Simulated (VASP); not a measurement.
Here is a VASP 6.6.1 calculation.

The input POSCAR:

```
KAuI4O12
1.0
    6.8663254338     -2.8436620000      0.0000000000
    6.8663254338      2.8436620000      0.0000000000
   -2.7706832344      0.0000000000      8.0515469101
K Au I O
1 1 4 12
Direct
    0.0118690000      0.9881310000      0.0000000000
    0.2026480000      0.7973520000      0.5000000000
    0.6586470000      0.6415260000      0.3406570000
    0.3584740000      0.3413530000      0.6593430000
    0.6327240000      0.7292860000      0.8343480000
    0.2707140000      0.3672760000      0.1656520000
    0.8142660000      0.4858460000      0.5278950000
    0.5141540000      0.1857340000      0.4721050000
    0.6071090000      0.4406790000      0.1963260000
    0.5593210000      0.3928910000      0.8036740000
    0.3174780000      0.9160590000      0.4030440000
    0.0839410000      0.6825220000      0.5969560000
    0.6617990000      0.9424510000      0.8092990000
    0.0575490000      0.3382010000      0.1907010000
    0.5223450000      0.8728590000      0.0388270000
    0.1271410000      0.4776550000      0.9611730000
    0.2849830000      0.9197380000      0.7301140000
    0.0802620000      0.7150170000      0.2698860000
```

The input INCAR.step1:

```
PREC     = Accurate       # precision mode
ENCUT    = 520            # plane-wave cutoff, eV
ISMEAR   = -1             # smearing method
SIGMA    = 0.02           # smearing width, eV
LREAL    = Auto         
LASPH    = True           # aspherical terms in the spheres
NELM     = 100            # most SCF steps
NBANDS   = 75             # bands
GGA      = PE             # functional
ALGO     = Normal         # electronic algorithm
EDIFF    = 1E-4           # SCF threshold, eV
LWAVE    = True           # write WAVECAR
LCHARG   = False          # write CHGCAR
```

The input INCAR.step2:

```
PREC     = Accurate       # precision mode
ENCUT    = 520            # plane-wave cutoff, eV
EDIFF    = 1E-8           # SCF threshold, eV
ISMEAR   = -1             # smearing method
SIGMA    = 0.02           # smearing width, eV
LREAL    = Auto         
LASPH    = True           # aspherical terms in the spheres
NELM     = 100            # most SCF steps
ALGO     = Normal         # electronic algorithm
ISIF     = 2              # what is computed and relaxed
LWAVE    = False          # write WAVECAR
LCHARG   = False          # write CHGCAR
METAGGA  = R2SCAN         # meta-GGA
LMIXTAU  = True         
LEFG     = True         
NBANDS   = 75             # bands
ISTART   = 1
```

File KPOINTS:

```
regular mesh
0
Gamma
  5 5 3
```

Potentials or basis: VASP PAW PBE potentials, release 64 (K_sv, Au, I, O).

Command:

```sh
$ cat potpaw_PBE.64/K_sv/POTCAR potpaw_PBE.64/Au/POTCAR potpaw_PBE.64/I/POTCAR potpaw_PBE.64/O/POTCAR > POTCAR
$ cp INCAR.step1 INCAR
$ mpirun -np 1 vasp_std > vasp.out
$ cp INCAR.step2 INCAR
$ mpirun -np 1 vasp_std > vasp.out
```

**Question.** Estimate the band gap on the k mesh.

**Answer.** 2.46 eV (least direct gap 2.52 eV).

**Question.** What does it give for the largest force?

**Answer.** 1.001 eV/Å.

Forces in eV/Å, atoms in the order of the input:
```
K    0.000  0.002  0.000
Au   0.000 -0.011  0.000
I   -0.827 -0.071  0.215
I    0.827 -0.071 -0.215
I    0.256  0.910  0.332
I   -0.256  0.910 -0.332
O    0.168  0.395 -0.594
O   -0.168  0.395  0.594
O    0.584  0.172  0.611
O   -0.584  0.172 -0.611
O   -0.225 -0.494  0.004
O    0.225 -0.494 -0.004
O   -0.639 -0.206  0.096
O    0.639 -0.206 -0.096
O    0.143 -0.280 -0.626
O   -0.143 -0.280  0.626
O    0.111 -0.422 -0.100
O   -0.111 -0.422  0.100
```

Caveat: the cell stands under tension; without QUAD_EFG the Cq values of the log hold for a quadrupole moment of 1 mb, not for the nuclei; the PAW data sets were made with another functional, which shifts forces and pressure a little; spin-orbit coupling is left out, which moves the levels of the heavy elements. A k mesh can miss the band edges.

Cost: the VASP run behind this (18 atoms in its input) took 30 min (wall time) on one MPI rank of Intel Xeon 6975P-C (Granite Rapids). The host was shared, so the time is rough.
